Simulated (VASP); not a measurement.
LiCl: single point with LDA

The system is LiCl.

```
CELL_PARAMETERS angstrom
0.00000 2.31530 2.31530
2.31530 0.00000 2.31530
2.31530 2.31530 0.00000
ATOMIC_POSITIONS crystal
Li 0.00000 0.00000 0.00000
Cl 0.50000 0.50000 0.50000
```

| Item | Value |
| --- | --- |
| Program | VASP 6.6.1 |
| Task | single point |
| Functional | LDA |
| Potentials or basis | VASP PAW LDA potentials, release 64 (Li_sv, Cl) |
| Cutoff | 750 eV |
| k mesh | 8 × 8 × 8 |
| Occupations | gaussian, width 0.01 eV |
| Spin | no spin polarisation |
| Dipole correction | no |
| Further INCAR settings | ALGO = Normal; EDIFF = 1e-06; NBANDS = 12 |

The pressure is 13.3 GPa and the band gap on the k mesh is 6.70 eV (least direct gap 7.12 eV).

Levels at points of the mesh, in eV from the valence-band top:
| k point | band 3 | band 4 | band 5 | band 6 | band 7 | band 8 |
| --- | --- | --- | --- | --- | --- | --- |
| (0.00, 0.00, 0.00) | 0.00 | 0.00 | 0.00 | 8.26 | 11.86 | 11.86 |
| (0.50, 0.00, 0.00) | -4.38 | -0.42 | -0.42 | 6.70 | 9.14 | 9.14 |
| (0.50, 0.50, 0.00) | -4.73 | -1.87 | -1.87 | 7.32 | 8.30 | 15.08 |

It took 12 s on 1 thread of Intel Xeon 8481C, with other jobs on the host, peak memory 0.14 GiB.

Caveat: the cell stands under pressure. A k mesh can miss the band edges.
